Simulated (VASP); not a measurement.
# H13C3S2 in VASP: further runs

The runs below take H13C3S2 through single point, with PBE+D3(BJ).

All numbers are computed with VASP 6.6.1; they aren't measurements. Logs are shortened: lines on timing, memory, paths and dates and some standing lists are left out, and cuts for length are marked.

## Step 1: The cell of the first run

The cell holds a disordered packing, 36 atoms: a = 8.754 Å, b = 8.754 Å, c = 8.754 Å, α = 90.00°, β = 90.00°, γ = 90.00°.

## Step 2: Single point, PBE+D3(BJ)

File INCAR:

```
SYSTEM = H13C3S2
ALGO = Normal
EDIFF = 1E-6
ENCUT = 520
GGA = PE
GGA_COMPAT = .False.
ISIF = 2
ISMEAR = -1
IVDW = 12
LASPH = .True.
LCHARG = .False.
LREAL = Auto
LWAVE = .False.
NBANDS = 61
NELM = 120
PREC = Accurate
SIGMA = 0.05
```

File KPOINTS:

```
k-points
0
Gamma
  1 1 1
  0 0 0
```

File POSCAR:

```
H13C3S2
1.0
    8.7538210000      0.0000000000      0.0000000000
    0.0000000000      8.7538210000      0.0000000000
    0.0000000000      0.0000000000      8.7538210000
C H S
6 26 4
Direct
    0.7147850065     -0.0363841116      0.1005275296
    0.6186098619      0.1065134871      0.1369459120
    0.4035380664      0.5375709647      0.9562567021
    0.5613205936      0.5228231192      0.8944551185
    0.6533718247      0.1548466664      0.6654351283
    0.7586287177      0.0412048636      0.5821229381
    0.7689899074     -0.0667936893      0.2124215243
    0.6507444006     -0.1391849342      0.0602137055
    0.8095550503     -0.0129086487      0.0224016461
    0.5358231565      0.1449195728      0.0513718524
    0.5490059712      0.0837120156      0.2392897913
    0.6944967232      0.2014091903      0.1634714715
    0.3405141595      0.6182557308      0.8878751348
    0.3338313635      0.4319599407      0.9539948327
    0.3933139597      0.5808663440      1.0716234659
    0.6303989995      0.4284643243      0.9441020099
    0.5607608380      0.5001701543      0.7678361255
    0.6256582126      0.6276801867      0.8928329697
    0.5804436714      0.2046877586      0.5765025353
    0.5761940986      0.1080442472      0.7559670229
    0.7232727286      0.2454128317      0.7150363253
    0.8651650519      0.0332997442      0.6440273339
    0.7077252322     -0.0732365901      0.5784902387
    0.7811560232      0.0854826709      0.4666990563
    0.1731015519      0.1649222665      0.7355759274
    0.1890146029     -0.0667594185      0.7538079657
   -0.0450089167      0.4727992496      0.9579930867
    0.0484245680      0.2938031289      1.0237929243
    0.2732406797      0.1559433303      0.2925122641
    0.1124994445      0.0778288704      0.1535443779
    1.2078725393      0.4608958762      0.5304540726
    1.0672710808      0.2765877895      0.5130673794
    0.2182475516      0.0583059672      0.8427405587
   -0.0131828147      0.4104493341      1.0985260037
    0.1345012652      0.0958210135      0.3042899781
    1.0715092301      0.4091127749      0.5902907999
```

Potentials or basis: VASP PAW PBE potentials, release 64 (C, H, S).

Command:

```
$ cat potpaw_PBE.64/C/POTCAR potpaw_PBE.64/H/POTCAR potpaw_PBE.64/S/POTCAR > POTCAR
$ mpirun -np 1 vasp_gam > vasp.out
```

OUTCAR:

```text
SYSTEM = H13C3S2
   EDIFF = 1E-6
   ENCUT = 520
   GGA = PE
   ISIF = 2
   ISMEAR = -1
   IVDW = 12
   LASPH = .True.
   LREAL = Auto
   NELM = 120
   PREC = Accurate
 IVDW          = 12

 ion  position               nearest neighbor table
   1  0.715  0.964  0.101-   9 1.09   8 1.12   7 1.12   2 1.54
   2  0.619  0.107  0.137-  12 1.09  10 1.10  11 1.10   1 1.54
   3  0.404  0.538  0.956-  13 1.08  15 1.08  14 1.11   4 1.49
   4  0.561  0.523  0.894-  18 1.08  16 1.11  17 1.13   3 1.49
   5  0.653  0.155  0.665-  21 1.09  19 1.10  20 1.12   6 1.54
   6  0.759  0.041  0.582-  22 1.08  23 1.10  24 1.10   5 1.54
   7  0.769  0.933  0.212-   1 1.12
   8  0.651  0.861  0.060-   1 1.12
   9  0.810  0.987  0.022-   1 1.09
  10  0.536  0.145  0.051-   2 1.10
  11  0.549  0.084  0.239-   2 1.10
  12  0.694  0.201  0.163-   2 1.09
[... 18 lines left out ...]
  31  0.208  0.461  0.530-  36 1.38
  32  0.067  0.277  0.513-  36 1.34
  33  0.218  0.058  0.843-  26 1.37  25 1.38
  34  0.987  0.410  0.099-  28 1.33  27 1.37
  35  0.135  0.096  0.304-  29 1.33  30 1.34
  36  0.072  0.409  0.590-  32 1.34  31 1.38

  LATTYP: Found a simple cubic cell.
 ALAT       =     8.7538210000

  Lattice vectors:

 A1 = (   8.7538210000,   0.0000000000,   0.0000000000)
 A2 = (   0.0000000000,   8.7538210000,   0.0000000000)
 A3 = (   0.0000000000,   0.0000000000,   8.7538210000)

Analysis of symmetry for initial positions (statically):
=====================================================================
 Subroutine PRICEL returns:
 Original cell was already a primitive cell.

 Routine SETGRP: Setting up the symmetry group for a
 simple cubic supercell.

 Subroutine GETGRP returns: Found  1 space group operations
 (whereof  1 operations were pure point group operations)
 out of a pool of 48 trial point group operations.

The static configuration has the point symmetry C_1 .

Analysis of symmetry for dynamics (positions and initial velocities):
=====================================================================
 Subroutine PRICEL returns:
 Original cell was already a primitive cell.

 Routine SETGRP: Setting up the symmetry group for a
 simple cubic supercell.

 Subroutine GETGRP returns: Found  1 space group operations
 (whereof  1 operations were pure point group operations)
 out of a pool of 48 trial point group operations.

The dynamic configuration has the point symmetry C_1 .

 Subroutine INISYM returns: Found  1 space group operations
 (whereof  1 operations are pure point group operations),
 and found     1 'primitive' translations

[... 143 lines left out ...]
   NFREE  =      0    steps in history (QN), initial steepest desc. (CG)
   ISIF   =      2    stress and relaxation
   ISYM   =      2    0-nonsym 1-usesym 2-fastsym
   POTIM  = 0.5000    time-step for ionic-motion
   TEBEG  =    0.0;   TEEND  =   0.0 temperature during run
   PSTRESS=    0.0 pullay stress
   NELECT =      74.0000    total number of electrons
   NUPDOWN=      -1.0000    fix difference up-down
   EMIN   =  10.00;   EMAX   =-10.00  energy-range for DOS
   EFERMI =   0.00;   METHOD = LEGACY
   ISMEAR =    -1;   SIGMA  =   0.05  broadening in eV -4-tet -1-fermi 0-gaus
   EFERMI_NEDOS =   21; number of points for ismear=-14 and -15
   IALGO  =     38    algorithm
   IMIX   =      4    mixing-type and parameters
     AMIX     =   0.40;   BMIX     =  1.00
     AMIX_MAG =   1.60;   BMIX_MAG =  1.00
  volume/ion in A,a.u.               =      18.63       125.74
  Fermi-wavevector in a.u.,A,eV,Ry     =   0.785153  1.483724  8.387523  0.616466
  Thomas-Fermi vector in A             =   1.889431
   LORBIT       =      0    0 simple, 1 ext, 2 COOP (PROOUT), +10 PAW based schemes
   GGA     = PE    functional components
   LHFCALC =     F    Hartree Fock is set to
   AEXX    =    0.0000 exact exchange contribution
   IVDW    =    12    specifies the selected vdW correction
   LEPSILON=     F    determine dielectric tensor
   LRPA    =     F    only Hartree local field effects (RPA)
 non-spin polarized calculation
  energy-cutoff  :      520.00
  volume of cell :      670.80
 maximum number of plane-waves:      8971
 NGX is ok and might be reduce to    70
   NGX = 33   NGY = 33   NGZ = 33

 number of electron      74.0000001 magnetization

 Free energy of the ion-electron system (eV)
  ---------------------------------------------------
  ext. energy  EPLUGINS =         0.00000000
  ---------------------------------------------------
  free energy    TOTEN  =      -166.08853135 eV

  energy without entropy =     -166.08853135  energy(sigma->0) =     -166.08853135

 E-fermi :  -2.5369     XC(G=0):  -5.0857

 val. band max:       -3.7493127493   @ k =   0.0000   0.0000   0.0000
 cond. band min:       0.4499378548   @ k =   0.0000   0.0000   0.0000
 fundamental gap:      4.1992506041
 Fermi energy:        -2.5369311597

 k-point     1 :       0.0000    0.0000    0.0000
  band No.  band energies     occupation
      1     -16.5366      2.00000
      2     -16.2737      2.00000
      3     -16.2458      2.00000
      4     -16.1400      2.00000
      5     -16.1168      2.00000
      6     -16.0273      2.00000
[... 41 lines left out ...]
     48       2.9660      0.00000
     49       3.0689      0.00000
 [bands above 49 left out]

------------------------ aborting loop because EDIFF is reached ----------------------------------------

 Edisp (eV)   -1.18434

 E8    (eV) :    -0.2965

  FORCE on cell =-STRESS in cart. coord.  units (eV):
  Direction    XX          YY          ZZ          XY          YZ          ZX
  --------------------------------------------------------------------------------------
  -------------------------------------------------------------------------------------
  Total       0.07804    -0.47224    -1.53982    -1.35692     1.31278     0.55399
  in kB       0.18640    -1.12792    -3.67779    -3.24095     3.13552     1.32317
  external pressure =       -1.54 kB  Pullay stress =        0.00 kB

 VOLUME and BASIS-vectors are now :
 -----------------------------------------------------------------------------
  energy-cutoff  :      520.00
  volume of cell :      670.80
      direct lattice vectors                 reciprocal lattice vectors
     8.753821000  0.000000000  0.000000000     0.114235829  0.000000000  0.000000000
     0.000000000  8.753821000  0.000000000     0.000000000  0.114235829  0.000000000
     0.000000000  0.000000000  8.753821000     0.000000000  0.000000000  0.114235829

 POSITION                                       TOTAL-FORCE (eV/Angst)
 -----------------------------------------------------------------------------------
      6.25710      8.43532      0.88000        -0.025069     -0.180425      0.877619
      5.41520      0.93240      1.19880        -0.335308     -0.483630      0.160915
      3.53250      4.70580      8.37090        -0.996990     -0.398304      0.090704
      4.91370      4.57670      7.82990         0.864893     -1.195906     -1.493593
      5.71950      1.35550      5.82510        -0.338966     -0.191310     -0.231373
      6.64090      0.36070      5.09580        -0.590333      0.185047      0.417557
[... 28 lines left out ...]
      1.17740      0.83880      2.66370        -0.574948     -0.440876      0.453742
      0.62598      3.58130      5.16730         0.429682      0.580778      0.306404
 -----------------------------------------------------------------------------------
    total drift:                               -0.018673      0.009768      0.012808

  FREE ENERGIE OF THE ION-ELECTRON SYSTEM (eV)
  ---------------------------------------------------
  free  energy   TOTEN  =      -167.2728724768 eV

  energy  without entropy=     -167.2728724768  energy(sigma->0) =     -167.27287248
```

OSZICAR:

```text
N       E                     dE             d eps       ncg     rms          rms(c)
DAV:   1     0.497453350730E+03    0.49745E+03   -0.30530E+04   122   0.983E+02
DAV:   2    -0.939328347517E+02   -0.59139E+03   -0.56224E+03   159   0.201E+02
DAV:   3    -0.180301853928E+03   -0.86369E+02   -0.85917E+02   156   0.838E+01
DAV:   4    -0.183310421812E+03   -0.30086E+01   -0.30014E+01   172   0.185E+01
DAV:   5    -0.183378361562E+03   -0.67940E-01   -0.67878E-01   172   0.252E+00    0.284E+01
DAV:   6    -0.169209428733E+03    0.14169E+02   -0.22614E+01   148   0.132E+01    0.153E+01
DAV:   7    -0.166528869657E+03    0.26806E+01   -0.84015E+00   156   0.822E+00    0.650E+00
DAV:   8    -0.166106738471E+03    0.42213E+00   -0.11639E+00   156   0.345E+00    0.113E+00
DAV:   9    -0.166089172789E+03    0.17566E-01   -0.15740E-01   159   0.128E+00    0.796E-01
DAV:  10    -0.166089494211E+03   -0.32142E-03   -0.27764E-02   148   0.647E-01    0.375E-01
DAV:  11    -0.166088205557E+03    0.12887E-02   -0.10962E-02   132   0.431E-01    0.196E-01
DAV:  12    -0.166088690699E+03   -0.48514E-03   -0.23010E-03   156   0.176E-01    0.148E-01
DAV:  13    -0.166088671934E+03    0.18765E-04   -0.12021E-03   132   0.153E-01    0.704E-02
DAV:  14    -0.166088536808E+03    0.13513E-03   -0.49787E-04   148   0.961E-02    0.594E-02
DAV:  15    -0.166088543955E+03   -0.71469E-05   -0.21906E-04   156   0.502E-02    0.238E-02
DAV:  16    -0.166088533086E+03    0.10868E-04   -0.31014E-05   132   0.212E-02    0.182E-02
DAV:  17    -0.166088531703E+03    0.13830E-05   -0.95232E-06   148   0.132E-02    0.166E-02
DAV:  18    -0.166088531351E+03    0.35204E-06   -0.42883E-06   148   0.753E-03
   1 F= -.16727287E+03 E0= -.16727287E+03  d E =-.747257E-10
```

Wall time 3.7 min (1 thread of Intel Xeon 8259CL, shared host); peak memory 0.6 GiB.

What came out:

- Free energy: -167.2729 eV
- Pressure: -0.2 GPa
- Largest force: 2.100 eV/Å
- Band gap on the k mesh: 4.20 eV
- Dispersion energy per atom: -0.033 eV

Forces in eV/Å, atoms in the order of the input:
```
C   -0.025 -0.180  0.878
C   -0.335 -0.484  0.161
C   -0.997 -0.398  0.091
C    0.865 -1.196 -1.494
C   -0.339 -0.191 -0.231
C   -0.590  0.185  0.418
H   -0.119 -0.183 -0.598
H    0.158  0.614  0.140
H   -0.057  0.052 -0.285
H    0.176 -0.126 -0.421
H    0.066  0.014  0.089
H    0.131  0.301  0.042
H   -0.485  0.539 -0.463
H    0.395  0.043 -0.086
H    0.312  0.113  0.625
H   -0.204  0.480  0.051
H   -0.308 -0.285  0.604
H    0.426  0.720  0.673
H   -0.268  0.290  0.241
H    0.591  0.018 -0.444
H   -0.103  0.280  0.133
H    0.624 -0.241  0.154
H    0.055 -0.036 -0.293
H    0.080 -0.292  0.016
H    0.133 -0.426  0.315
H   -0.006  0.480  0.157
H   -0.007  0.016  0.576
H    0.264 -0.541 -0.121
H    0.495  0.192 -0.271
H    0.149  0.018 -0.177
H   -0.634 -0.479  0.137
H    0.145 -0.052 -0.421
S   -0.103  0.015 -0.383
S   -0.336  0.601 -0.571
S   -0.575 -0.441  0.454
S    0.430  0.581  0.306
```

Stress tensor (GPa, compression positive):
```
 0.02 -0.32  0.13
-0.32 -0.11  0.31
 0.13  0.31 -0.37
```

Caveat: the k points lie up to 0.72 Å⁻¹ apart.

[end of part 1 of 2]
